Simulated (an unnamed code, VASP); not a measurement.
## One calculation of ScGa2AsP2, two programs

```
Sc Ga P As
1.0
     5.07373    0.00000    0.00000
     0.00000    5.07373    0.00000
     0.00000    0.00000    5.04990
Sc Ga P As
1 2 2 1
Cartesian
  0.0000 0.0000 0.0000
  0.0000 0.0000 2.5249
  2.5369 2.5369 0.0000
  0.0000 2.5369 2.5249
  2.5369 0.0000 2.5249
  2.5369 2.5369 2.5249
```

Alike in both runs: functional PBE; k mesh 4 × 4 × 2; occupations gaussian, width 0.1 eV; no spin polarisation.

The unnamed code relaxed the structure, and its values are those at the end. VASP's run is a single point on that final structure, the one shown.

|  | VASP | unnamed code |
| --- | --- | --- |
| version | VASP 6.6.1 | unnamed code |
| potentials or method | VASP PAW PBE potentials, release 64 (Sc_sv, Ga_d, P, As) | scalar-relativistic, plane waves, PAW |
| plane-wave cutoff (eV) | 520 | 420 |
| valence electrons in the cell | 52 | 62 |

```tsv
	VASP	unnamed code	unnamed code less VASP
gap on the k mesh at the Fermi level (eV)	none	none	-
pressure (GPa)	0.1	0.0	-0.10
```

A gap of «none» marks a metal or a gap that the smearing closes. With one functional, cell and mesh, what is left measures potentials, basis and numerics. VASP's potentials hold 52 valence electrons a cell and the unnamed code's 62, so a difference there can come from the potentials and not from the codes.

The k mesh is coarse, so the values compare programs but aren't converged.

How long it took:

|  | unnamed code | VASP |
| --- | --- | --- |
| wall time | 200 s | not given |
| run on | 1 thread | 1 core |
| processor | Intel Xeon at 2.5 GHz (Skylake/Cascade Lake) | Intel Xeon 6975P-C (Granite Rapids) |
| launch command | `dft run input.yaml --threads 1 --pin off --max-ram 2560MiB --backend cpu --events-out ev --progress --plain --runs-dir out` | `mpirun -np 1 vasp_std > vasp.out` |

Each time is that of a single run on a host shared with other jobs, which can slow it. The unnamed code's time covers its whole relaxation, of 18 steps. The unnamed code was a development build. These times show the scale of the cost.
